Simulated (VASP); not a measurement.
LiMn, 2 atoms in the cell. It takes space group Fm-3m (No. 225, cubic). Conventional cell: a = 4.141 Å, b = 4.141 Å, c = 4.141 Å, α = 90.00°, β = 90.00°, γ = 90.00°. Li (site symmetry m-3m) has 6 Mn at 2.07 Å within 2.7 Å. Within 2.7 Å of Mn (site symmetry m-3m) lie 6 Li at 2.07 Å. 

* Program: VASP 6.6.1
* Task: single point
* Functional: PBE
* Potentials or basis: VASP PAW PBE potentials, release 64 (Li_sv, Mn_pv)
* Cutoff: 650 eV
* k mesh: 14 × 14 × 14
* Occupations: methfessel-paxton, width 0.0742 eV
* Spin: no spin polarisation
* Dipole correction: no
* k mesh for the DOS: 21 × 21 × 21
* Occupations for the DOS: tetrahedron
* Further INCAR settings: ALGO = Normal; EDIFF = 1e-06

Potentials or basis: VASP PAW PBE potentials, release 64 (Li_sv, Mn_pv).

Run with:

```bash
$ cat potpaw_PBE.64/Li_sv/POTCAR potpaw_PBE.64/Mn_pv/POTCAR > POTCAR
$ cp INCAR.step1 INCAR
$ cp KPOINTS.step1 KPOINTS
$ mpirun -np 1 vasp_std > vasp.out
$ cp INCAR.step2 INCAR
$ cp KPOINTS.step2 KPOINTS
$ mpirun -np 1 vasp_std > vasp.out
```

Hardware: 1 thread of Intel(R) Xeon(R) Processor (Emerald Rapids), with other jobs on the host.

Estimate the wall time of this run.

It took 49 s on 1 thread of Intel(R) Xeon(R) Processor (Emerald Rapids), with other jobs on the host, peak memory 0.21 GiB. Counts: k points 286.
